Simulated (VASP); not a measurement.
# Tc12H (a cell with a defect) in VASP: single point with PBE

Aim: the single point of Tc12H (a cell with a defect) with PBE.

Program: VASP 6.6.1. These are calculated values, not measurements. Logs are shortened: lines on timing, memory, paths and dates and some standing lists are left out, and cuts for length are marked.

### 1 The cell of the first run

The cell holds a defect, 13 atoms: a = 5.480 Å, b = 8.220 Å, c = 4.395 Å, α = 90.00°, β = 90.00°, γ = 120.00°.

### 2 Single point, PBE

INCAR

```
SYSTEM = Tc12H
PREC = Accurate
ENCUT = 520
EDIFF = 1E-7
ISMEAR = 0
SIGMA = 0.15
LREAL = .False.
LASPH = .True.
NELM = 60
ALGO = Normal
ISIF = 2
LWAVE = .False.
LCHARG = .False.
GGA = PE
NBANDS = 90
```

KPOINTS

```
regular mesh
0
Gamma
  4 3 4
  0 0 0
```

POSCAR

```
Tc12H
1.0
    5.4800000000      0.0000000000      0.0000000000
   -4.1100000000      7.1187290000      0.0000000000
    0.0000000000      0.0000000000      4.3949600000
Tc H
12 1
Direct
   -0.0035740164     -0.0001500268     -0.0003356117
    0.1580814651      0.2289653111      0.4996561971
    0.0028163542      0.3363833628     -0.0003340190
    0.1746720731      0.5599819855      0.4996505088
   -0.0009230605      0.6659879875     -0.0003344740
    0.1516267358      0.8714894190      0.4996530116
    0.5025396353      0.0003572267     -0.0003378870
    0.6858407028      0.2304474577      0.4996534667
    0.5017589326      0.3362386741     -0.0003356117
    0.6597138248      0.5511763406      0.4996475508
    0.5007614555      0.6676554199     -0.0003367494
    0.6691064566      0.8924295334      0.4996470958
    0.3310837774      0.1068058638      0.4996461856
```

Potentials or basis: VASP PAW PBE potentials, release 64 (Tc_pv, H).

On the command line:

```sh
> cat potpaw_PBE.64/Tc_pv/POTCAR potpaw_PBE.64/H/POTCAR > POTCAR
> mpirun -np 1 vasp_std > vasp.out
```

OUTCAR:

```text
SYSTEM = Tc12H
   PREC = Accurate
   ENCUT = 520
   EDIFF = 1E-7
   ISMEAR = 0
   LREAL = .False.
   LASPH = .True.
   NELM = 60
   ISIF = 2
   GGA = PE

 ion  position               nearest neighbor table
   1  0.996  1.000  1.000-  12 2.69  12 2.69   7 2.71  11 2.72   2 2.74   2 2.74   3 2.75   6 2.75
                             6 2.75   5 2.75   9 2.77   7 2.77
   2  0.158  0.229  0.500-  13 1.69   8 2.59   3 2.66   3 2.66   4 2.68  10 2.70  12 2.72   1 2.74
                             1 2.74   9 2.74   9 2.74   8 2.89   6 2.92
   3  0.003  0.336  1.000-   2 2.66   2 2.66   8 2.66   8 2.66   4 2.71   4 2.71   5 2.72  11 2.73
                             9 2.73   9 2.75   1 2.75   7 2.75
   4  0.175  0.560  0.500-   6 2.63   2 2.68  11 2.69  11 2.69   8 2.69  10 2.69   5 2.71   5 2.71
                             3 2.71   3 2.71  12 2.72  10 2.79
   5  0.999  0.666  1.000-   6 2.64   6 2.64   4 2.71   4 2.71   9 2.72   3 2.72  10 2.72  10 2.72
                            11 2.74  11 2.74   1 2.75   7 2.75
   6  0.152  0.871  0.500-  13 1.68   4 2.63   5 2.64   5 2.64  10 2.66  12 2.73   1 2.75   1 2.75
                            12 2.75   7 2.76   7 2.76   2 2.92   8 2.94
   7  0.503  0.000  1.000-  12 2.69  12 2.69   1 2.71  11 2.73   8 2.74   8 2.74   3 2.75   5 2.75
                             6 2.76   6 2.76   9 2.76   1 2.77
   8  0.686  0.230  0.500-  13 1.68   2 2.59   3 2.66   3 2.66   4 2.69  10 2.71  12 2.73   9 2.73
                             9 2.73   7 2.74   7 2.74   2 2.89   6 2.94
   9  0.502  0.336  1.000-  10 2.68  10 2.68   5 2.72  11 2.73   3 2.73   8 2.73   8 2.73   2 2.74
                             2 2.74   3 2.75   7 2.76   1 2.77
  10  0.660  0.551  0.500-   6 2.66   9 2.68   9 2.68   4 2.69   2 2.70  11 2.71  11 2.71   8 2.71
                             5 2.72   5 2.72  12 2.78   4 2.79
  11  0.501  0.668  1.000-   4 2.69   4 2.69  10 2.71  10 2.71  12 2.72  12 2.72   1 2.72   3 2.73
                             9 2.73   7 2.73   5 2.74   5 2.74
  12  0.669  0.892  0.500-   1 2.69   1 2.69   7 2.69   7 2.69  11 2.72  11 2.72   4 2.72   2 2.72
                             8 2.73   6 2.73   6 2.75  10 2.78
  13  0.331  0.107  0.500-   6 1.68   8 1.68   2 1.69

  LATTYP: Found a simple monoclinic cell.
 ALAT       =     5.4800000000
 B/A-ratio  =     0.8020000000
 C/A-ratio  =     1.3228756879
 COS(beta)  =    -0.1889822319

  Lattice vectors:

 A1 = (   5.4800000000,   0.0000000000,   0.0000000000)
 A2 = (   0.0000000000,   0.0000000000,   4.3949600000)
 A3 = (  -1.3700000000,  -7.1187290000,   0.0000000000)

Analysis of symmetry for initial positions (statically):
=====================================================================
 Subroutine PRICEL returns:
 Original cell was already a primitive cell.

 Routine SETGRP: Setting up the symmetry group for a
 simple monoclinic supercell.

 Subroutine GETGRP returns: Found  1 space group operations
 (whereof  1 operations were pure point group operations)
 out of a pool of  4 trial point group operations.

The static configuration has the point symmetry C_1 .

Analysis of symmetry for dynamics (positions and initial velocities):
=====================================================================
 Subroutine PRICEL returns:
 Original cell was already a primitive cell.

 Routine SETGRP: Setting up the symmetry group for a
 simple monoclinic supercell.

 Subroutine GETGRP returns: Found  1 space group operations
 (whereof  1 operations were pure point group operations)
 out of a pool of  4 trial point group operations.

The dynamic configuration has the point symmetry C_1 .

 Subroutine INISYM returns: Found  1 space group operations
 (whereof  1 operations are pure point group operations),
 and found     1 'primitive' translations

----------------------------------------------------------------------------------------

                                     Primitive cell

  volume of cell :     171.4502

  direct lattice vectors                    reciprocal lattice vectors
     5.480000000  0.000000000  0.000000000     0.182481752  0.105355886  0.000000000
    -4.110000000  7.118729000  0.000000000     0.000000000  0.140474514  0.000000000
     0.000000000  0.000000000  4.394960000     0.000000000  0.000000000  0.227533356

  length of vectors
     5.480000000  8.220000157  4.394960000     0.210711776  0.140474514  0.227533356

  position of ions in fractional coordinates (direct lattice)
     0.996425984  0.999849973  0.999664388
     0.158081465  0.228965311  0.499656197
     0.002816354  0.336383363  0.999665981
[... 39 lines left out ...]
     0.000000000  0.046824838  0.000000000     0.000000000  0.333333333  0.000000000
     0.000000000  0.000000000  0.056883339     0.000000000  0.000000000  0.250000000

  Length of vectors
     0.052677944  0.046824838  0.056883339

  Shift w.r.t. Gamma in fractional coordinates (k-lattice)
     0.000000000  0.000000000  0.000000000

 Subroutine IBZKPT returns following result:
 ===========================================

 Found     26 irreducible k-points:

 Following reciprocal coordinates:
            Coordinates               Weight
  0.000000  0.000000  0.000000      1.000000
  0.250000  0.000000  0.000000      2.000000
  0.500000  0.000000  0.000000      1.000000
  0.000000  0.333333  0.000000      2.000000
  0.250000  0.333333  0.000000      2.000000
  0.500000  0.333333  0.000000      2.000000
[... 16 lines left out ...]
  0.000000  0.333333  0.500000      2.000000
  0.250000  0.333333  0.500000      2.000000
 [... further k-points ...]
   k-points           NKPTS =     26   k-points in BZ     NKDIM =     26   number of bands    NBANDS=     90
   number of dos      NEDOS =    301   number of ions     NIONS =     13
   total plane-waves  NPLWV =  96768
   dimension x,y,z NGX =    42 NGY =   64 NGZ =   36
   dimension x,y,z NGXF=    84 NGYF=  128 NGZF=   72
   ions per type =              12   1
   NGX,Y,Z   is equivalent  to a cutoff of  12.74, 12.94, 13.62 a.u.
   NGXF,Y,Z  is equivalent  to a cutoff of  25.48, 25.89, 27.24 a.u.
 SYSTEM =  Tc12H
   PREC   = accura    normal or accurate (medium, high low for compatibility)
   ISTART =      0    job   : 0-new  1-cont  2-samecut
   ICHARG =      2    charge: 1-file 2-atom 10-const
   ISPIN  =      1    spin polarized calculation?
   LNONCOLLINEAR =      F non collinear calculations
   LSORBIT =      F    spin-orbit coupling
   LASPH  =      T    aspherical Exc in radial PAW
   ENCUT  =  520.0 eV  38.22 Ry    6.18 a.u.  10.19 15.28  8.17*2*pi/ulx,y,z
   NELM   =     60;   NELMIN=  2; NELMDL= -5     # of ELM steps
   EDIFF  = 0.1E-06   stopping-criterion for ELM
   LREAL  =      F    real-space projection
   EDIFFG = 0.1E-05   stopping-criterion for IOM
   NSW    =      0    number of steps for IOM
   IBRION =     -1    ionic relax: 0-MD 1-quasi-New 2-CG
   NFREE  =      0    steps in history (QN), initial steepest desc. (CG)
   ISIF   =      2    stress and relaxation
   ISYM   =      2    0-nonsym 1-usesym 2-fastsym
   POTIM  = 0.5000    time-step for ionic-motion
   TEBEG  =    0.0;   TEEND  =   0.0 temperature during run
   PSTRESS=    0.0 pullay stress
   NELECT =     157.0000    total number of electrons
   NUPDOWN=      -1.0000    fix difference up-down
   EMIN   =  10.00;   EMAX   =-10.00  energy-range for DOS
   EFERMI =   0.00;   METHOD = LEGACY
   ISMEAR =     0;   SIGMA  =   0.15  broadening in eV -4-tet -1-fermi 0-gaus
   EFERMI_NEDOS =   21; number of points for ismear=-14 and -15
   IALGO  =     38    algorithm
   IMIX   =      4    mixing-type and parameters
     AMIX     =   0.40;   BMIX     =  1.00
     AMIX_MAG =   1.60;   BMIX_MAG =  1.00
  volume/ion in A,a.u.               =      13.19        89.00
  Fermi-wavevector in a.u.,A,eV,Ry     =   1.589750  3.004191 34.386057  2.527304
  Thomas-Fermi vector in A             =   2.688551
   LORBIT       =      0    0 simple, 1 ext, 2 COOP (PROOUT), +10 PAW based schemes
   GGA     = PE    functional components
   LHFCALC =     F    Hartree Fock is set to
   AEXX    =    0.0000 exact exchange contribution
   IVDW    =     0    specifies the selected vdW correction
   LEPSILON=     F    determine dielectric tensor
   LRPA    =     F    only Hartree local field effects (RPA)
 non-spin polarized calculation
 Gauss-broadening in eV      SIGMA  =   0.15
  energy-cutoff  :      520.00
  volume of cell :      171.45
 maximum number of plane-waves:      4640
 NGX is ok and might be reduce to    42

 number of electron     156.9999994 magnetization

 Free energy of the ion-electron system (eV)
  ---------------------------------------------------
  ext. energy  EPLUGINS =         0.00000000
  ---------------------------------------------------
  free energy    TOTEN  =      -127.11282516 eV

  energy without entropy =     -126.97825321  energy(sigma->0) =     -127.04553919

 E-fermi :  12.7792     XC(G=0): -13.8516

 val. band max:       12.7742996337   @ k =   0.0000   0.0000   0.5000
 cond. band min:      12.7856289822   @ k =   0.0000   0.0000   0.5000
 fundamental gap:      0.0113293484
 Fermi energy:        12.7792421335

 k-point     1 :       0.0000    0.0000    0.0000
  band No.  band energies     occupation
      1     -26.6830      2.00000
      2     -26.5856      2.00000
      3     -26.4539      2.00000
      4     -26.4273      2.00000
      5     -26.3470      2.00000
      6     -26.3377      2.00000
[... 2221 lines left out ...]
     89      15.1513      0.00000
     90      15.3288      0.00000

 [... further k-points ...]
[... 5 lines left out ...]
  --------------------------------------------------------------------------------------
  -------------------------------------------------------------------------------------
  Total       10.5852909     11.7789550      2.9909754     -0.2116379      0.0003570      0.0000320
  in kB       98.9180243    110.0726442     27.9502360     -1.9777254      0.0033365      0.0002987
  external PRESSURE =      78.9803015 kB  Pullay stress =       0.0000000 kB

 VOLUME and BASIS-vectors are now :
 -----------------------------------------------------------------------------
  energy-cutoff  :      520.00
  volume of cell :      171.45
      direct lattice vectors                 reciprocal lattice vectors
     5.480000000  0.000000000  0.000000000     0.182481752  0.105355886  0.000000000
    -4.110000000  7.118729000  0.000000000     0.000000000  0.140474514  0.000000000
     0.000000000  0.000000000  4.394960000     0.000000000  0.000000000  0.227533356

 POSITION                                       TOTAL-FORCE (eV/Angst)
 -----------------------------------------------------------------------------------
      1.35103      7.11766      4.39349        -0.001431     -0.003568     -0.000026
     -0.07476      1.62994      2.19597        -0.015795     -0.001726     -0.000100
     -1.36710      2.39462      4.39349        -0.010267     -0.006020      0.000027
     -1.34432      3.98636      2.19594        -0.003599      0.000599      0.000051
      2.73773      4.74099      4.39349        -0.001869      0.004923     -0.000085
     -2.75091      6.20390      2.19595        -0.006259     -0.013222      0.000067
      2.75245      0.00254      4.39348         0.013479     -0.004731     -0.000001
      2.81127      1.64049      2.19596         0.044573      0.034973      0.000031
      1.36770      2.39359      4.39349        -0.000959      0.008567     -0.000055
      1.34990      3.92367      2.19593        -0.000482      0.004046      0.000100
      0.00011      4.75286      4.39348         0.000714     -0.000340     -0.000060
     -0.00118      6.35296      2.19593        -0.004930     -0.000145      0.000059
      1.37537      0.76032      2.19592        -0.013175     -0.023357     -0.000006
 -----------------------------------------------------------------------------------
    total drift:                               -0.000148      0.000041     -0.000191

  FREE ENERGIE OF THE ION-ELECTRON SYSTEM (eV)
  ---------------------------------------------------
  free  energy   TOTEN  =      -127.1128251640 eV

  energy  without entropy=     -126.9782532064  energy(sigma->0) =     -127.04553919
```

Run time: 12 min. Hardware: 1 thread of Intel Xeon 8481C, shared host; peak memory 0.46 GiB.

Results:

| Property | Result |
| --- | --- |
| Free energy | -127.1128 eV |
| Pressure | 7.9 GPa |
| Largest force | 0.057 eV/Å |
| Band gap on the k mesh | zero (an odd number of electrons rules out a gap without spin polarisation) |

Forces in eV/Å, atoms in the order of the input:
```
Tc  -0.001 -0.004  0.000
Tc  -0.016 -0.002  0.000
Tc  -0.010 -0.006  0.000
Tc  -0.004  0.001  0.000
Tc  -0.002  0.005  0.000
Tc  -0.006 -0.013  0.000
Tc   0.013 -0.005  0.000
Tc   0.045  0.035  0.000
Tc  -0.001  0.009  0.000
Tc   0.000  0.004  0.000
Tc   0.001  0.000  0.000
Tc  -0.005  0.000  0.000
H   -0.013 -0.023  0.000
```
